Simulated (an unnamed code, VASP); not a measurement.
Two plane-wave programs on CsHS

```
Cs H S
1.0
    -4.13118    4.30432    4.34863
     4.11696   -4.31737    4.34758
     4.13272    4.31890   -4.36032
Cs H S
4 4 4
Direct
  0.21991 0.73480 0.48229
  0.23534 0.25201 0.98048
  0.71542 0.73084 0.99818
  0.73483 0.23139 0.48325
  0.38421 0.38710 0.48154
  0.21734 0.90616 0.14094
  0.72742 0.07554 0.83231
  0.88079 0.73892 0.65833
  0.21098 0.73866 0.97119
  0.22678 0.22651 0.47609
  0.71895 0.73507 0.49994
  0.72804 0.24300 0.99546
```

Alike in both runs: functional PBE; dispersion D3(BJ); k mesh 4 × 4 × 4; occupations gaussian, width 0.02 eV; no spin polarisation.

The unnamed code relaxed the structure, and its values are those at the end. VASP's run is a single point on that final structure, the one shown.

|  | VASP | unnamed code |
| --- | --- | --- |
| version | VASP 6.6.1 | unnamed code |
| potentials or method | VASP PAW PBE potentials, release 64 (Cs_sv, H, S), cutoff 520 eV | scalar-relativistic, plane waves, PAW |
| valence electrons in the cell | 64 | 64 |

VASP gave:

| Quantity | Value |
| --- | --- |
| gap on the k mesh at the Fermi level (eV) | 3.07 |
| least direct gap on the mesh (eV) | 3.07 |
| pressure (GPa) | -0.1 |
| rms of the force components (eV/Å) | 0.038 |

**Question.** Estimate the unnamed code's values.

**Answer.** gap on the k mesh at the Fermi level (eV): 3.07; least direct gap on the mesh (eV): 3.07; pressure (GPa): 0.0; rms of the force components (eV/Å): 0.001.

Spin-orbit coupling is off throughout.

How long it took:

- unnamed code: 222 s of wall time on 2 threads of an Arm Neoverse V2, started by `dft run input.yaml --threads 2 --pin off --max-ram 5120MiB --backend cpu --events-out ev --progress --plain --runs-dir out`.

Each run was timed once on a shared host, so it is rough. The unnamed code's time covers its whole relaxation, of 10 steps. The unnamed code was a development build. These times show the scale of the cost.
